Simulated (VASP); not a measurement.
Here is a VASP 6.6.1 calculation.

File POSCAR:

```
Cr
1.0
   -1.4146048231      1.4146048231      1.4146048231
    1.4146048231     -1.4146048231      1.4146048231
    1.4146048231      1.4146048231     -1.4146048231
Cr
1
Direct
    0.0000000000      0.0000000000      0.0000000000
```

File INCAR.step1:

```
SYSTEM = Cr
  PREC = Accurate
  ENCUT = 520
  ISMEAR = 0
  SIGMA = 0.1
  LREAL = .False.
  LASPH = .True.
  NELM = 60
  NBANDS = 12
  GGA = PE
  ALGO = Normal
  EDIFF = 1E-4
  LWAVE = .True.
  LCHARG = .False.
```

INCAR.step2

```
SYSTEM = Cr
  PREC = Accurate
  ENCUT = 520
  EDIFF = 1E-6
  ISMEAR = 0
  SIGMA = 0.1
  LREAL = .False.
  LASPH = .True.
  NELM = 60
  ALGO = Normal
  ISIF = 2
  LWAVE = .False.
  LCHARG = .True.
  METAGGA = R2SCAN
  LMIXTAU = .True.
  LELF = .True.
  LVHAR = .True.
  NBANDS = 12
  ISTART = 1
```

KPOINTS

```
Automatic mesh
0
Gamma
  20 20 20
  0 0 0
```

Potentials or basis: VASP PAW PBE potentials, release 64 (Cr_pv).

Command:

```bash
$ cat potpaw_PBE.64/Cr_pv/POTCAR > POTCAR
$ cp INCAR.step1 INCAR
$ mpirun -np 1 vasp_std > vasp.out
$ cp INCAR.step2 INCAR
$ mpirun -np 1 vasp_std > vasp.out
```

**Question.** What does it give for the pressure?

**Answer.** 0.6 GPa.

**Question.** Predict the band gap on the k mesh.

**Answer.** Zero (band 6 reaches 13.77 eV, above the bottom of band 7 at 10.21 eV).

Caveat: the PAW data sets were made with another functional, which shifts forces and pressure a little; the run has no spin polarisation. Spin polarisation is off, so any magnetic state and its effect on volume and gap are missing.

The r2SCAN single point behind this took 38 s (wall time) on one MPI rank of Intel Xeon 6975P-C (Granite Rapids). The host was shared with other jobs, which can slow a run.
